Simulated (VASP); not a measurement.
# Ta2N (P-3m1) in VASP: further runs

Runs on Ta2N. Level: PBE. Tasks: single point, relaxation of cell and atoms.

Program: VASP 6.6.1. These are calculated values, not measurements. Logs are shortened: lines on timing, memory, paths and dates and some standing lists are left out, and cuts for length are marked.

## 1. The cell of the first run

It takes space group P-3m1 (No. 164, trigonal). The conventional cell has a = 3.102 Å, b = 3.102 Å, c = 4.878 Å, α = 90.00°, β = 90.00°, γ = 120.00°. Ta (site symmetry 3m) has 3 N at 2.18 Å and 12 Ta at 2.99 to 3.10 Å within 3.2 Å. N (site symmetry -3m) has 6 Ta at 2.18 Å within 2.9 Å.

## 2. Single point, PBE

INCAR reads:

```
SYSTEM = Ta2N
PREC = Accurate
ENCUT = 520
EDIFF = 1E-7
ISMEAR = 0
SIGMA = 0.1
LREAL = .FALSE.
LASPH = .TRUE.
NELM = 100
ALGO = Fast
ISIF = 2
LWAVE = .FALSE.
LCHARG = .FALSE.
GGA = PE
NBANDS = 20
```

KPOINTS reads:

```
regular mesh
0
G
  15 15 8
  0 0 0
```

POSCAR reads:

```
Ta2N
1.0
    3.1024348310      0.0000000000      0.0000000000
   -1.5512174155      2.6867873773      0.0000000000
    0.0000000000      0.0000000000      4.8783036104
Ta N
2 1
Direct
    0.3333333333      0.6666666667      0.2549036389
    0.6666666667      0.3333333333      0.7450963611
    0.0000000000      0.0000000000      0.0000000000
```

Potentials or basis: VASP PAW PBE potentials, release 64 (Ta_pv, N).

Started as:

```sh
cat potpaw_PBE.64/Ta_pv/POTCAR potpaw_PBE.64/N/POTCAR > POTCAR
mpirun -np 1 vasp_std > vasp.out
```

OUTCAR:

```text
SYSTEM = Ta2N
   PREC = Accurate
   ENCUT = 520
   EDIFF = 1E-7
   ISMEAR = 0
   LREAL = .FALSE.
   LASPH = .TRUE.
   NELM = 100
   ISIF = 2
   GGA = PE

 ion  position               nearest neighbor table
   1  0.333  0.667  0.255-   3 2.18   3 2.18   3 2.18   2 2.99   2 2.99   2 2.99   2 3.06   2 3.06
                             2 3.06
   2  0.667  0.333  0.745-   3 2.18   3 2.18   3 2.18   1 2.99   1 2.99   1 2.99   1 3.06   1 3.06
                             1 3.06
   3  0.000  0.000  0.000-   1 2.18   2 2.18   2 2.18   1 2.18   2 2.18   1 2.18

  LATTYP: Found a hexagonal cell.
 ALAT       =     3.1024348310
 C/A-ratio  =     1.5724113079

  Lattice vectors:

 A1 = (   3.1024348310,   0.0000000000,   0.0000000000)
 A2 = (  -1.5512174155,   2.6867873773,   0.0000000000)
 A3 = (   0.0000000000,   0.0000000000,   4.8783036104)

Analysis of symmetry for initial positions (statically):
=====================================================================
 Subroutine PRICEL returns:
 Original cell was already a primitive cell.

 Routine SETGRP: Setting up the symmetry group for a
 hexagonal supercell.

 Subroutine GETGRP returns: Found 12 space group operations
 (whereof 12 operations were pure point group operations)
 out of a pool of 24 trial point group operations.

The static configuration has the point symmetry D_3d.

Analysis of symmetry for dynamics (positions and initial velocities):
=====================================================================
 Subroutine PRICEL returns:
 Original cell was already a primitive cell.

 Routine SETGRP: Setting up the symmetry group for a
 hexagonal supercell.

 Subroutine GETGRP returns: Found 12 space group operations
 (whereof 12 operations were pure point group operations)
 out of a pool of 24 trial point group operations.

The dynamic configuration has the point symmetry D_3d.

 Subroutine INISYM returns: Found 12 space group operations
 (whereof 12 operations are pure point group operations),
 and found     1 'primitive' translations

----------------------------------------------------------------------------------------

                                     Primitive cell

  volume of cell :      40.6635

  direct lattice vectors                    reciprocal lattice vectors
     3.102434831  0.000000000  0.000000000     0.322327480  0.186095857  0.000000000
    -1.551217416  2.686787377  0.000000000     0.000000000  0.372191714  0.000000000
     0.000000000  0.000000000  4.878303610     0.000000000  0.000000000  0.204989291

  length of vectors
     3.102434831  3.102434831  4.878303610     0.372191714  0.372191714  0.204989291

  position of ions in fractional coordinates (direct lattice)
     0.333333333  0.666666667  0.254903639
     0.666666667  0.333333333  0.745096361
     0.000000000  0.000000000  0.000000000

  ion indices of the primitive-cell ions
   primitive index   ion index
                 1           1
                 2           2
                 3           3

----------------------------------------------------------------------------------------

 KPOINTS: regular mesh

Automatic generation of k-mesh.
 Grid dimensions read from file:
 generate k-points for:   15   15    8

 Generating k-lattice:

  Cartesian coordinates                     Fractional coordinates (reciprocal lattice)
     0.021488499  0.012406390  0.000000000     0.066666667 -0.000000000  0.000000000
     0.000000000  0.024812781  0.000000000     0.000000000  0.066666667  0.000000000
     0.000000000  0.000000000  0.025623661     0.000000000  0.000000000  0.125000000

  Length of vectors
     0.024812781  0.024812781  0.025623661

  Shift w.r.t. Gamma in fractional coordinates (k-lattice)
     0.000000000  0.000000000  0.000000000

 Subroutine IBZKPT returns following result:
 ===========================================

 Found    192 irreducible k-points:

 Following reciprocal coordinates:
            Coordinates               Weight
  0.000000  0.000000  0.000000      1.000000
  0.066667  0.000000  0.000000      6.000000
  0.133333  0.000000  0.000000      6.000000
  0.200000  0.000000  0.000000      6.000000
  0.266667  0.000000  0.000000      6.000000
  0.333333  0.000000  0.000000      6.000000
[... 16 lines left out ...]
  0.333333  0.200000  0.000000     12.000000
  0.400000  0.200000  0.000000      6.000000
 [... further k-points ...]
   k-points           NKPTS =    192   k-points in BZ     NKDIM =    192   number of bands    NBANDS=     20
   number of dos      NEDOS =    301   number of ions     NIONS =      3
   total plane-waves  NPLWV =  20736
   dimension x,y,z NGX =    24 NGY =   24 NGZ =   36
   dimension x,y,z NGXF=    48 NGYF=   48 NGZF=   72
   ions per type =               2   1
   NGX,Y,Z   is equivalent  to a cutoff of  12.86, 12.86, 12.27 a.u.
   NGXF,Y,Z  is equivalent  to a cutoff of  25.72, 25.72, 24.54 a.u.
 SYSTEM =  Ta2N
   PREC   = accura    normal or accurate (medium, high low for compatibility)
   ISTART =      0    job   : 0-new  1-cont  2-samecut
   ICHARG =      2    charge: 1-file 2-atom 10-const
   ISPIN  =      1    spin polarized calculation?
   LNONCOLLINEAR =      F non collinear calculations
   LSORBIT =      F    spin-orbit coupling
   LASPH  =      T    aspherical Exc in radial PAW
   ENCUT  =  520.0 eV  38.22 Ry    6.18 a.u.   5.77  5.77  9.07*2*pi/ulx,y,z
   NELM   =    100;   NELMIN=  2; NELMDL= -5     # of ELM steps
   EDIFF  = 0.1E-06   stopping-criterion for ELM
   LREAL  =      F    real-space projection
   EDIFFG = 0.1E-05   stopping-criterion for IOM
   NSW    =      0    number of steps for IOM
   IBRION =     -1    ionic relax: 0-MD 1-quasi-New 2-CG
   NFREE  =      0    steps in history (QN), initial steepest desc. (CG)
   ISIF   =      2    stress and relaxation
   ISYM   =      2    0-nonsym 1-usesym 2-fastsym
   POTIM  = 0.5000    time-step for ionic-motion
   TEBEG  =    0.0;   TEEND  =   0.0 temperature during run
   PSTRESS=    0.0 pullay stress
   NELECT =      27.0000    total number of electrons
   NUPDOWN=      -1.0000    fix difference up-down
   EMIN   =  10.00;   EMAX   =-10.00  energy-range for DOS
   EFERMI =   0.00;   METHOD = LEGACY
   ISMEAR =     0;   SIGMA  =   0.10  broadening in eV -4-tet -1-fermi 0-gaus
   EFERMI_NEDOS =   21; number of points for ismear=-14 and -15
   IALGO  =     68    algorithm
   IMIX   =      4    mixing-type and parameters
     AMIX     =   0.40;   BMIX     =  1.00
     AMIX_MAG =   1.60;   BMIX_MAG =  1.00
  volume/ion in A,a.u.               =      13.55        91.47
  Fermi-wavevector in a.u.,A,eV,Ry     =   1.428218  2.698941 27.753253  2.039807
  Thomas-Fermi vector in A             =   2.548303
   LORBIT       =      0    0 simple, 1 ext, 2 COOP (PROOUT), +10 PAW based schemes
   GGA     = PE    functional components
   LHFCALC =     F    Hartree Fock is set to
   AEXX    =    0.0000 exact exchange contribution
   IVDW    =     0    specifies the selected vdW correction
   LEPSILON=     F    determine dielectric tensor
   LRPA    =     F    only Hartree local field effects (RPA)
 non-spin polarized calculation
 RMM-DIIS sequential band-by-band and
 Gauss-broadening in eV      SIGMA  =   0.10
  energy-cutoff  :      520.00
  volume of cell :       40.66
 maximum number of plane-waves:      1110
   NGX = 11   NGY = 11   NGZ = 19

 number of electron      26.9999997 magnetization

 Free energy of the ion-electron system (eV)
  ---------------------------------------------------
  ext. energy  EPLUGINS =         0.00000000
  ---------------------------------------------------
  free energy    TOTEN  =       -34.38592435 eV

  energy without entropy =      -34.37949209  energy(sigma->0) =      -34.38270822

 E-fermi :   7.5172     XC(G=0): -12.8731

 val. band max:        7.5145430914   @ k =   0.0667   0.0667   0.0000
 cond. band min:       7.5215366348   @ k =   0.2667   0.2667   0.3750
 fundamental gap:      0.0069935434
 Fermi energy:         7.5171609124

 k-point     1 :       0.0000    0.0000    0.0000
  band No.  band energies     occupation
      1     -28.1754      2.00000
      2     -27.4450      2.00000
      3     -27.4450      2.00000
      4     -27.3210      2.00000
      5     -27.3210      2.00000
      6     -27.2138      2.00000
[... 12 lines left out ...]
     19       8.6708      0.00000
     20      12.4564      0.00000

 k-point     2 :       0.0667    0.0000    0.0000
  band No.  band energies     occupation
      1     -28.1619      2.00000
      2     -27.4721      2.00000
      3     -27.4548      2.00000
      4     -27.3485      2.00000
      5     -27.3232      2.00000
      6     -27.2187      2.00000
[... 12 lines left out ...]
     19       9.0152      0.00000
     20      12.4755      0.00000

 k-point     3 :       0.1333    0.0000    0.0000
  band No.  band energies     occupation
      1     -28.1230      2.00000
      2     -27.5491      2.00000
      3     -27.4814      2.00000
      4     -27.4242      2.00000
      5     -27.3304      2.00000
      6     -27.2339      2.00000
[... 12 lines left out ...]
     19       9.9340      0.00000
     20      12.3475      0.00000

 k-point     4 :       0.2000    0.0000    0.0000
  band No.  band energies     occupation
      1     -28.0622      2.00000
      2     -27.6629      2.00000
      3     -27.5308      2.00000
      4     -27.5185      2.00000
      5     -27.3430      2.00000
      6     -27.2604      2.00000
[... 12 lines left out ...]
     19      11.0431      0.00000
     20      12.0696      0.00000

 k-point     5 :       0.2667    0.0000    0.0000
  band No.  band energies     occupation
      1     -27.9869      2.00000
      2     -27.7922      2.00000
      3     -27.6470      2.00000
      4     -27.5590      2.00000
      5     -27.3592      2.00000
      6     -27.2982      2.00000
[... 12 lines left out ...]
     19      11.6960      0.00000
     20      12.2522      0.00000

 k-point     6 :       0.3333    0.0000    0.0000
  band No.  band energies     occupation
      1     -27.9427      2.00000
      2     -27.8762      2.00000
      3     -27.7534      2.00000
      4     -27.5962      2.00000
      5     -27.3759      2.00000
      6     -27.3458      2.00000
[... 12 lines left out ...]
     19      11.6616      0.00000
     20      13.1164      0.00000

 k-point     7 :       0.4000    0.0000    0.0000
  band No.  band energies     occupation
      1     -28.0244      2.00000
      2     -27.8355      2.00000
      3     -27.8085      2.00000
      4     -27.6245      2.00000
      5     -27.3977      2.00000
      6     -27.3896      2.00000
[... 12 lines left out ...]
     19      11.7313      0.00000
     20      12.3945      0.00000
[... 277 lines left out ...]
 k-point    20 :       0.4000    0.1333    0.0000
  band No.  band energies     occupation
      1     -28.0503      2.00000
      2     -27.8527      2.00000
      3     -27.7255      2.00000
      4     -27.6874      2.00000
      5     -27.4654      2.00000
      6     -27.4581      2.00000
[... 12 lines left out ...]
     19      12.0522      0.00000
     20      12.6126      0.00000

 k-point    21 :       0.2000    0.2000    0.0000
  band No.  band energies     occupation
      1     -27.9049      2.00000
      2     -27.8387      2.00000
      3     -27.8109      2.00000
      4     -27.5810      2.00000
      5     -27.4619      2.00000
      6     -27.3579      2.00000
[... 12 lines left out ...]
     19      12.4704      0.00000
     20      12.7417      0.00000

 k-point    22 :       0.2667    0.2000    0.0000
  band No.  band energies     occupation
      1     -27.9574      2.00000
      2     -27.8372      2.00000
      3     -27.7864      2.00000
      4     -27.6423      2.00000
      5     -27.5042      2.00000
      6     -27.4102      2.00000
[... 12 lines left out ...]
     19      12.5254      0.00000
     20      12.9676      0.00000

 k-point    23 :       0.3333    0.2000    0.0000
  band No.  band energies     occupation
      1     -28.0105      2.00000
      2     -27.8342      2.00000
      3     -27.7166      2.00000
      4     -27.7055      2.00000
      5     -27.5298      2.00000
      6     -27.4640      2.00000
[... 12 lines left out ...]
     19      12.1027      0.00000
     20      13.3597      0.00000

 k-point    24 :       0.4000    0.2000    0.0000
  band No.  band energies     occupation
      1     -28.0296      2.00000
      2     -27.8231      2.00000
      3     -27.7385      2.00000
      4     -27.6818      2.00000
      5     -27.5382      2.00000
      6     -27.4928      2.00000
[... 12 lines left out ...]
     19      11.7712      0.00000
     20      13.5843      0.00000

 [... further k-points ...]

------------------------ aborting loop because EDIFF is reached ----------------------------------------

  FORCE on cell =-STRESS in cart. coord.  units (eV):
  Direction    XX          YY          ZZ          XY          YZ          ZX
  --------------------------------------------------------------------------------------
  -------------------------------------------------------------------------------------
  Total        0.1286515      0.1286515      0.0700190      0.0000000      0.0000000      0.0000000
  in kB        5.0689815      5.0689815      2.7588083      0.0000000      0.0000000      0.0000000
  external PRESSURE =       4.2989237 kB  Pullay stress =       0.0000000 kB

 VOLUME and BASIS-vectors are now :
 -----------------------------------------------------------------------------
  energy-cutoff  :      520.00
  volume of cell :       40.66
      direct lattice vectors                 reciprocal lattice vectors
     3.102434831  0.000000000  0.000000000     0.322327480  0.186095857  0.000000000
    -1.551217416  2.686787377  0.000000000     0.000000000  0.372191714  0.000000000
     0.000000000  0.000000000  4.878303610     0.000000000  0.000000000  0.204989291

 POSITION                                       TOTAL-FORCE (eV/Angst)
 -----------------------------------------------------------------------------------
     -0.00000      1.79119      1.24350         0.000000      0.000000      0.039405
      1.55122      0.89560      3.63481        -0.000000      0.000000     -0.039405
      0.00000      0.00000      0.00000        -0.000000      0.000000      0.000000
 -----------------------------------------------------------------------------------
    total drift:                               -0.000000      0.000000     -0.000000

  FREE ENERGIE OF THE ION-ELECTRON SYSTEM (eV)
  ---------------------------------------------------
  free  energy   TOTEN  =       -34.3859243452 eV

  energy  without entropy=      -34.3794920948  energy(sigma->0) =      -34.38270822
```

It took 62 s on 1 thread of Intel Xeon 6975P-C (Granite Rapids), shared host; peak memory 0.26 GiB.

Results:

```yaml
Free_energy: -34.3859 eV
Pressure: 0.4 GPa
Largest_force: 0.039 eV/Å
Band_gap_on_the_k_mesh: zero (an odd number of electrons rules out a gap without spin polarisation)
```

Forces on the atoms (eV/Å):
```
Ta   0.000  0.000  0.039
Ta   0.000  0.000 -0.039
N    0.000  0.000  0.000
```

Caveat: spin-orbit coupling is left out, which moves the levels of the heavy elements.

(Continued in part 2 of 2.)
